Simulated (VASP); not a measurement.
# WSe2 in VASP: single point with PBEsol

Aim: the single point of WSe2 with PBEsol.

Program: VASP 6.6.1. These are calculated values, not measurements. Logs are shortened: lines on timing, memory, paths and dates and some standing lists are left out, and cuts for length are marked.

### Step 1. The cell of the first run

The cell holds a slab with vacuum, 3 atoms: a = 3.239 Å, b = 3.239 Å, c = 21.560 Å, α = 90.00°, β = 90.00°, γ = 120.00°.

### Step 2. Single point, PBEsol

File INCAR:

```
SYSTEM = WSe2
PREC = Accurate
ENCUT = 400
EDIFF = 1E-6
ISMEAR = 0
SIGMA = 0.04
LREAL = .FALSE.
LASPH = .TRUE.
NELM = 120
ALGO = Normal
ISIF = 2
LWAVE = .FALSE.
LCHARG = .TRUE.
LDIPOL = .TRUE.
IDIPOL = 3
DIPOL = 0.5 0.5 0.424
GGA = PS
LELF = .TRUE.
LVHAR = .TRUE.
LVACPOTAV = .TRUE.
NBANDS = 20
GGA_COMPAT = .FALSE.
NELMDL = -8
```

File KPOINTS:

```
Automatic mesh
0
G
  12 12 1
  0 0 0
```

File POSCAR:

```
WSe2
1.0
    3.2387060409      0.0000000000      0.0000000000
   -1.6193530205      2.8048017068      0.0000000000
    0.0000000000      0.0000000000     21.5600000000
Se W
2 1
Direct
    0.6666666667      0.3333333333      0.3459982585
    0.6666666667      0.3333333333      0.5025166269
    0.3333333333      0.6666666667      0.4242565446
```

Potentials or basis: VASP PAW PBE potentials, release 64 (Se, W_sv).

On the command line:

```
$ cat potpaw_PBE.64/Se/POTCAR potpaw_PBE.64/W_sv/POTCAR > POTCAR
$ mpirun -np 1 vasp_std > vasp.out
```

OUTCAR:

```text
SYSTEM = WSe2
   PREC = Accurate
   ENCUT = 400
   EDIFF = 1E-6
   ISMEAR = 0
   LREAL = .FALSE.
   LASPH = .TRUE.
   NELM = 120
   ISIF = 2
   GGA = PS
   NELMDL = -8

 ion  position               nearest neighbor table
   1  0.667  0.333  0.346-   3 2.52   3 2.52   3 2.52
   2  0.667  0.333  0.503-   3 2.52   3 2.52   3 2.52
   3  0.333  0.667  0.424-   1 2.52   1 2.52   1 2.52   2 2.52   2 2.52   2 2.52

  LATTYP: Found a hexagonal cell.
 ALAT       =     3.2387060409
 C/A-ratio  =     6.6569795862

  Lattice vectors:

 A1 = (   3.2387060409,   0.0000000000,   0.0000000000)
 A2 = (  -1.6193530205,   2.8048017068,   0.0000000000)
 A3 = (   0.0000000000,   0.0000000000,  21.5600000000)

Analysis of symmetry for initial positions (statically):
=====================================================================
 Subroutine PRICEL returns:
 Original cell was already a primitive cell.

 Routine SETGRP: Setting up the symmetry group for a
 hexagonal supercell.

 Subroutine GETGRP returns: Found 12 space group operations
 (whereof  6 operations were pure point group operations)
 out of a pool of 24 trial point group operations.

The static configuration has the point symmetry C_3v.
 The point group associated with its full space group is D_3h.

Analysis of symmetry for dynamics (positions and initial velocities):
=====================================================================
 Subroutine PRICEL returns:
 Original cell was already a primitive cell.

 Routine SETGRP: Setting up the symmetry group for a
 hexagonal supercell.

 Subroutine GETGRP returns: Found 12 space group operations
 (whereof  6 operations were pure point group operations)
 out of a pool of 24 trial point group operations.

The dynamic configuration has the point symmetry C_3v.
 The point group associated with its full space group is D_3h.

 Subroutine INISYM returns: Found 12 space group operations
 (whereof  6 operations are pure point group operations),
 and found     1 'primitive' translations

----------------------------------------------------------------------------------------

                                     Primitive cell

  volume of cell :     195.8495

  direct lattice vectors                    reciprocal lattice vectors
     3.238706041  0.000000000  0.000000000     0.308765287  0.178265722  0.000000000
    -1.619353020  2.804801707  0.000000000     0.000000000  0.356531443  0.000000000
     0.000000000  0.000000000 21.560000000     0.000000000  0.000000000  0.046382189

  length of vectors
     3.238706041  3.238706041 21.560000000     0.356531443  0.356531443  0.046382189

  position of ions in fractional coordinates (direct lattice)
     0.666666667  0.333333333  0.345998259
     0.666666667  0.333333333  0.502516627
     0.333333333  0.666666667  0.424256545

  ion indices of the primitive-cell ions
   primitive index   ion index
                 1           1
                 2           2
                 3           3

----------------------------------------------------------------------------------------

 KPOINTS: Automatic mesh

Automatic generation of k-mesh.
 Grid dimensions read from file:
 generate k-points for:   12   12    1

 Generating k-lattice:

  Cartesian coordinates                     Fractional coordinates (reciprocal lattice)
     0.025730441  0.014855477  0.000000000     0.083333333 -0.000000000  0.000000000
     0.000000000  0.029710954  0.000000000     0.000000000  0.083333333  0.000000000
     0.000000000  0.000000000  0.046382189     0.000000000  0.000000000  1.000000000

  Length of vectors
     0.029710954  0.029710954  0.046382189

  Shift w.r.t. Gamma in fractional coordinates (k-lattice)
     0.000000000  0.000000000  0.000000000

 Subroutine IBZKPT returns following result:
 ===========================================

 Found     19 irreducible k-points:

 Following reciprocal coordinates:
            Coordinates               Weight
  0.000000  0.000000  0.000000      1.000000
  0.083333 -0.000000  0.000000      6.000000
  0.166667 -0.000000  0.000000      6.000000
  0.250000  0.000000  0.000000      6.000000
  0.333333  0.000000  0.000000      6.000000
  0.416667  0.000000  0.000000      6.000000
[... 11 lines left out ...]
  0.333333  0.250000  0.000000     12.000000
  0.333333  0.333333  0.000000      2.000000
   k-points           NKPTS =     19   k-points in BZ     NKDIM =     19   number of bands    NBANDS=     20
   number of dos      NEDOS =    301   number of ions     NIONS =      3
   total plane-waves  NPLWV =  82944
   dimension x,y,z NGX =    24 NGY =   24 NGZ =  144
   dimension x,y,z NGXF=    48 NGYF=   48 NGZF=  288
   ions per type =               2   1
   NGX,Y,Z   is equivalent  to a cutoff of  12.32, 12.32, 11.10 a.u.
   NGXF,Y,Z  is equivalent  to a cutoff of  24.64, 24.64, 22.21 a.u.
 SYSTEM =  WSe2
   PREC   = accura    normal or accurate (medium, high low for compatibility)
   ISTART =      0    job   : 0-new  1-cont  2-samecut
   ICHARG =      2    charge: 1-file 2-atom 10-const
   ISPIN  =      1    spin polarized calculation?
   LNONCOLLINEAR =      F non collinear calculations
   LSORBIT =      F    spin-orbit coupling
   LASPH  =      T    aspherical Exc in radial PAW
   ENCUT  =  400.0 eV  29.40 Ry    5.42 a.u.   5.28  5.28 35.16*2*pi/ulx,y,z
   NELM   =    120;   NELMIN=  2; NELMDL= -8     # of ELM steps
   EDIFF  = 0.1E-05   stopping-criterion for ELM
   LREAL  =      F    real-space projection
[... 7 lines left out ...]
   TEBEG  =    0.0;   TEEND  =   0.0 temperature during run
   PSTRESS=    0.0 pullay stress
   NELECT =      26.0000    total number of electrons
   NUPDOWN=      -1.0000    fix difference up-down
   EMIN   =  10.00;   EMAX   =-10.00  energy-range for DOS
   EFERMI =   0.00;   METHOD = LEGACY
   ISMEAR =     0;   SIGMA  =   0.04  broadening in eV -4-tet -1-fermi 0-gaus
   EFERMI_NEDOS =   21; number of points for ismear=-14 and -15
   IALGO  =     38    algorithm
   IMIX   =      4    mixing-type and parameters
     AMIX     =   0.40;   BMIX     =  1.00
     AMIX_MAG =   1.60;   BMIX_MAG =  1.00
  volume/ion in A,a.u.               =      65.28       440.55
  Fermi-wavevector in a.u.,A,eV,Ry     =   0.835138  1.578183  9.489467  0.697456
  Thomas-Fermi vector in A             =   1.948647
   LORBIT       =      0    0 simple, 1 ext, 2 COOP (PROOUT), +10 PAW based schemes
   GGA     = PS    functional components
   LHFCALC =     F    Hartree Fock is set to
   AEXX    =    0.0000 exact exchange contribution
   IVDW    =     0    specifies the selected vdW correction
   LEPSILON=     F    determine dielectric tensor
   LRPA    =     F    only Hartree local field effects (RPA)
 non-spin polarized calculation
 Gauss-broadening in eV      SIGMA  =   0.04
  energy-cutoff  :      400.00
  volume of cell :      195.85
 maximum number of plane-waves:      3583
 NGX is ok and might be reduce to    24
   NGX = 11   NGY = 11   NGZ = 71

 dipolmoment           0.000000      0.000000      0.000050 electrons x Angstroem

 number of electron      26.0000002 magnetization

 dipolmoment           0.000000      0.000000     -0.000275 electrons x Angstroem

 Free energy of the ion-electron system (eV)
  ---------------------------------------------------
  ext. energy  EPLUGINS =         0.00000000
  ---------------------------------------------------
  free energy    TOTEN  =       -23.22446939 eV

  energy without entropy =      -23.22446939  energy(sigma->0) =      -23.22446939

 E-fermi :  -1.5170     XC(G=0):  -3.8235

 val. band max:       -1.7065743652   @ k =   0.3333   0.3333   0.0000
 cond. band min:      -0.0816953122   @ k =   0.1667   0.1667   0.0000
 fundamental gap:      1.6248790530
 Fermi energy:        -1.5169772165

 k-point     1 :       0.0000    0.0000    0.0000
  band No.  band energies     occupation
      1     -75.6215      2.00000
      2     -39.9091      2.00000
      3     -39.7236      2.00000
      4     -39.7236      2.00000
      5     -16.6965      2.00000
      6     -15.4169      2.00000
[... 12 lines left out ...]
     19       3.1070      0.00000
     20       3.4723      0.00000

 k-point     2 :       0.0833   -0.0000    0.0000
  band No.  band energies     occupation
      1     -75.6206      2.00000
      2     -39.9055      2.00000
      3     -39.7425      2.00000
      4     -39.7280      2.00000
      5     -16.5841      2.00000
      6     -15.3589      2.00000
[... 12 lines left out ...]
     19       3.2514      0.00000
     20       3.7087      0.00000

 k-point     3 :       0.1667   -0.0000    0.0000
  band No.  band energies     occupation
      1     -75.6182      2.00000
      2     -39.8957      2.00000
      3     -39.7938      2.00000
      4     -39.7400      2.00000
      5     -16.2611      2.00000
      6     -15.1925      2.00000
[... 12 lines left out ...]
     19       3.6581      0.00000
     20       4.1569      0.00000

 k-point     4 :       0.2500    0.0000    0.0000
  band No.  band energies     occupation
      1     -75.6149      2.00000
      2     -39.8822      2.00000
      3     -39.8630      2.00000
      4     -39.7563      2.00000
      5     -15.7725      2.00000
      6     -14.9433      2.00000
[... 12 lines left out ...]
     19       4.2845      0.00000
     20       4.7387      0.00000

 k-point     5 :       0.3333    0.0000    0.0000
  band No.  band energies     occupation
      1     -75.6117      2.00000
      2     -39.9315      2.00000
      3     -39.8686      2.00000
      4     -39.7726      2.00000
      5     -15.2045      2.00000
      6     -14.6612      2.00000
[... 12 lines left out ...]
     19       4.9833      0.00000
     20       5.0059      0.00000

 k-point     6 :       0.4167    0.0000    0.0000
  band No.  band energies     occupation
      1     -75.6093      2.00000
      2     -39.9810      2.00000
      3     -39.8587      2.00000
      4     -39.7845      2.00000
      5     -14.7090      2.00000
      6     -14.4267      2.00000
[... 12 lines left out ...]
     19       5.2127      0.00000
     20       5.2772      0.00000

 k-point     7 :       0.5000    0.0000    0.0000
  band No.  band energies     occupation
      1     -75.6084      2.00000
      2     -39.9991      2.00000
      3     -39.8550      2.00000
      4     -39.7889      2.00000
      5     -14.5021      2.00000
      6     -14.3333      2.00000
[... 12 lines left out ...]
     19       5.3649      0.00000
     20       5.4422      0.00000
[... 162 lines left out ...]
 k-point    15 :       0.3333    0.1667    0.0000
  band No.  band energies     occupation
      1     -75.6084      2.00000
      2     -39.9646      2.00000
      3     -39.8550      2.00000
      4     -39.8244      2.00000
      5     -14.5382      2.00000
      6     -14.3280      2.00000
[... 12 lines left out ...]
     19       5.9157      0.00000
     20       6.1701      0.00000

 k-point    16 :       0.4167    0.1667    0.0000
  band No.  band energies     occupation
      1     -75.6076      2.00000
      2     -39.9766      2.00000
      3     -39.8519      2.00000
      4     -39.8319      2.00000
      5     -14.3560      2.00000
      6     -14.2420      2.00000
[... 12 lines left out ...]
     19       6.3530      0.00000
     20       6.6576      0.00000

 k-point    17 :       0.2500    0.2500    0.0000
  band No.  band energies     occupation
      1     -75.6084      2.00000
      2     -39.9483      2.00000
      3     -39.8550      2.00000
      4     -39.8411      2.00000
      5     -14.5500      2.00000
      6     -14.3263      2.00000
[... 12 lines left out ...]
     19       5.7862      0.00000
     20       6.1896      0.00000

 k-point    18 :       0.3333    0.2500    0.0000
  band No.  band energies     occupation
      1     -75.6072      2.00000
      2     -39.9516      2.00000
      3     -39.8688      2.00000
      4     -39.8501      2.00000
      5     -14.2713      2.00000
      6     -14.1869      2.00000
[... 12 lines left out ...]
     19       5.5117      0.00000
     20       6.7694      0.00000

 k-point    19 :       0.3333    0.3333    0.0000
  band No.  band energies     occupation
      1     -75.6068      2.00000
      2     -39.9296      2.00000
      3     -39.9024      2.00000
      4     -39.8483      2.00000
      5     -14.1706      2.00000
      6     -14.1319      2.00000
[... 12 lines left out ...]
     19       4.9213      0.00000
     20       6.9999      0.00000

------------------------ aborting loop because EDIFF is reached ----------------------------------------

  FORCE on cell =-STRESS in cart. coord.  units (eV):
  Direction    XX          YY          ZZ          XY          YZ          ZX
  --------------------------------------------------------------------------------------
  -------------------------------------------------------------------------------------
  Total        0.9400950      0.9400950      0.0418921     -0.0000000      0.0000000     -0.0000000
  in kB        7.6905941      7.6905941      0.3427052     -0.0000000      0.0000000     -0.0000000
  external PRESSURE =       5.2412978 kB  Pullay stress =       0.0000000 kB

 VOLUME and BASIS-vectors are now :
 -----------------------------------------------------------------------------
  energy-cutoff  :      400.00
  volume of cell :      195.85
      direct lattice vectors                 reciprocal lattice vectors
     3.238706041  0.000000000  0.000000000     0.308765287  0.178265722  0.000000000
    -1.619353020  2.804801707  0.000000000     0.000000000  0.356531443  0.000000000
     0.000000000  0.000000000 21.560000000     0.000000000  0.000000000  0.046382189

 POSITION                                       TOTAL-FORCE (eV/Angst)
 -----------------------------------------------------------------------------------
      1.61935      0.93493      7.45972         0.000000     -0.000000     -0.020623
      1.61935      0.93493     10.83426         0.000000     -0.000000      0.020623
     -0.00000      1.86987      9.14697        -0.000000      0.000000     -0.000000
 -----------------------------------------------------------------------------------
    total drift:                                0.000000     -0.000000     -0.031136

  FREE ENERGIE OF THE ION-ELECTRON SYSTEM (eV)
  ---------------------------------------------------
  free  energy   TOTEN  =       -23.2244693879 eV

  energy  without entropy=      -23.2244693879  energy(sigma->0) =      -23.22446939

 vacuum level on the upper side and lower side of the slab         3.391         3.396
```

Wall time 84 s (1 thread of Intel Xeon 8481C, shared host); peak memory 0.28 GiB.

Results:

| Property | Result |
| --- | --- |
| Free energy | -23.2245 eV |
| Largest force | 0.021 eV/Å |
| Band gap on the k mesh | 1.62 eV (least direct gap 1.83 eV) |

Forces in eV/Å, atoms in the order of the input:
```
Se   0.000  0.000 -0.021
Se   0.000  0.000  0.021
W    0.000  0.000  0.000
```

Levels at points of the mesh, in eV from the valence-band top:
```tsv
k point	band 9	band 10	band 11	band 12	band 13	band 14	band 15	band 16	band 17	band 18
(0.00, 0.00, 0.00)	-2.26	-2.26	-1.08	-1.08	-0.55	3.15	3.15	3.31	3.31	4.41
(0.50, 0.00, 0.00)	-4.29	-2.96	-2.28	-1.06	-0.75	2.66	2.90	3.76	4.55	4.56
```

Caveat: the PAW data sets were made with another functional, which shifts forces and pressure a little; spin-orbit coupling is left out, which moves the levels of the heavy elements.
